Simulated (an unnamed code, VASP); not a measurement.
# Two plane-wave programs on KCl

```
CELL_PARAMETERS angstrom
4.34008 0.00000 0.00000
-2.17004 3.75862 0.00000
0.00000 0.00000 7.63597
ATOMIC_POSITIONS crystal
K 0.00000 0.00000 0.00000
K 0.00000 0.00000 0.50000
Cl 0.33333 0.66667 0.25000
Cl 0.66667 0.33333 0.75000
```

Alike in both runs: task single point; functional PBE; k mesh 6 × 6 × 2; occupations gaussian, width 0.2 eV; no spin polarisation.

|  | VASP | unnamed code |
| --- | --- | --- |
| version | VASP 6.6.1 | unnamed code |
| potentials or method | VASP PAW PBE potentials, release 64 (K_sv, Cl) | plane waves |
| plane-wave cutoff (eV) | 500 | 420 |
| valence electrons in the cell | 32 | 32 |

|  | VASP | unnamed code | unnamed code less VASP |
| --- | --- | --- | --- |
| gap on the k mesh at the Fermi level (eV) | 5.12 | 5.13 | +0.002 |
| pressure (GPa) | 0.8 | 0.8 | -0.01 |

How long it took:

- unnamed code: 1.2 s of wall time on 4 threads of an Arm Neoverse N1, started by `dft run input.yaml --threads 4 --pin off --max-ram 3686MiB --backend cpu --events-out ev --progress --plain --runs-dir out`.

Each time is that of a single run on a shared host, so it is rough. A run may also have computed things that aren't shown. The unnamed code was a development build. These times show the scale of the cost.
